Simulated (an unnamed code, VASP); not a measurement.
# La2AsN: VASP beside the unnamed code

File INCAR:

```
SYSTEM = La2AsN
PREC     = Accurate       ! precision mode
ENCUT    = 520            ! plane-wave cutoff, eV
EDIFF    = 1E-7           ! SCF threshold, eV
ISMEAR   = -1             ! smearing method
SIGMA    = 0.02           ! smearing width, eV
LREAL    = .False.        ! projectors in reciprocal space
LASPH    = .True.         ! aspherical terms in the spheres
NELM     = 100            ! most SCF steps
ALGO     = Normal         ! electronic algorithm
ISIF     = 2              ! what is computed and relaxed
LWAVE    = .False.        ! write WAVECAR
LCHARG   = .True.         ! write CHGCAR
GGA      = PE             ! functional
LELF     = .True.         ! ELF
LVHAR    = .True.       
NBANDS   = 24             ! bands
```

KPOINTS

```
regular mesh
0
Gamma
  8 8 8
  0 0 0
```

The input POSCAR:

```
La2AsN
1.0
    2.0141631486      1.1628776360      6.7375920598
   -2.0141631486      1.1628776360      6.7375920598
    0.0000000000     -2.3257552721      6.7375920598
N As La
1 1 2
Direct
    1.0000000000      0.0000000000      0.0000000000
    0.5000000000      0.5000000000      0.5000000000
    0.2616332903      0.2616332903      0.2616332903
    0.7383667097      0.7383667097      0.7383667097
```

Input for the unnamed code:

```yaml
crystal:
  lattice:
    - [2.0141631486, 1.162877636, 6.7375920598]
    - [-2.0141631486, 1.162877636, 6.7375920598]
    - [0.0, -2.3257552721, 6.7375920598]
  atoms:
    - { symbol: "N", position: [1.0, 0.0, 0.0] }
    - { symbol: As, position: [0.5, 0.5, 0.5] }
    - { symbol: La, position: [0.2616332903, 0.2616332903, 0.2616332903] }
    - { symbol: La, position: [0.7383667097, 0.7383667097, 0.7383667097] }
kpoints:
  mp_grid: { grid: [8, 8, 8] }
  band_path:
    path:
      - [[0.0, 0.0, 0.0], [0.5, 0.5, 0.5], [0.813473877088, 0.186526122912, 0.5]]
      - [[0.5, -0.186526122912, 0.186526122912], [0.5, 7.633165213385e-17, 4.099215567314e-17], [0.0, 0.0, 0.0], [0.343263061456, -0.343263061456, -1.129045797608e-17]]
      - [[0.656736938544, 8.198431134628e-17, 0.343263061456], [0.5, 1.130531842487e-17, 0.5], [0.0, 0.0, 0.0]]
    npoints: 10
hamiltonian:
  xc: pbe
scf:
  occupations: { method: fermi_dirac, width: 0.02 }
  n_extra_bands: 5
output:
  forces: true
  stress: true
  eigenvalues: true
```

Alike in both runs: task single point; functional PBE; k mesh 8 × 8 × 8; occupations fermi-dirac, width 0.02 eV; no spin polarisation.

|  | VASP | unnamed code |
| --- | --- | --- |
| version | VASP 6.6.1 | unnamed code |
| potentials or method | VASP PAW PBE potentials, release 64 (N, As, La) | plane waves, PAW |
| plane-wave cutoff (eV) | 520 | 420 |
| valence electrons in the cell | 32 | 42 |

VASP gave:

| Quantity | Value |
| --- | --- |
| pressure (GPa) | -0.1 |
| traceless stress, the component that is largest in VASP (GPa) | 0.42 |
| rms of the force components (eV/Å) | 0.031 |

Task: Which values does the unnamed code return?

Result: Pressure (GPa): 0.0; traceless stress, the component that is largest in VASP (GPa): 0.40; rms of the force components (eV/Å): 0.028.

Atom by atom the forces differ by 0.003 eV/Å (rms over components). VASP's potentials hold 32 valence electrons a cell and the unnamed code's 42, so a difference there can come from the potentials and not from the codes.

Neither program's run includes spin-orbit coupling.

Cost of the runs:

- unnamed code: 8.2 s of wall time on 2 threads of an Arm Neoverse V1, started by `dft run input.yaml --threads 2 --pin off --max-ram 2211MiB --backend cpu --events-out ev --progress --plain --runs-dir out`.

Each run was timed once on a host shared with other jobs, which can slow it. A time includes anything else that the run computed. The unnamed code was a development build. These times show the scale of the cost.
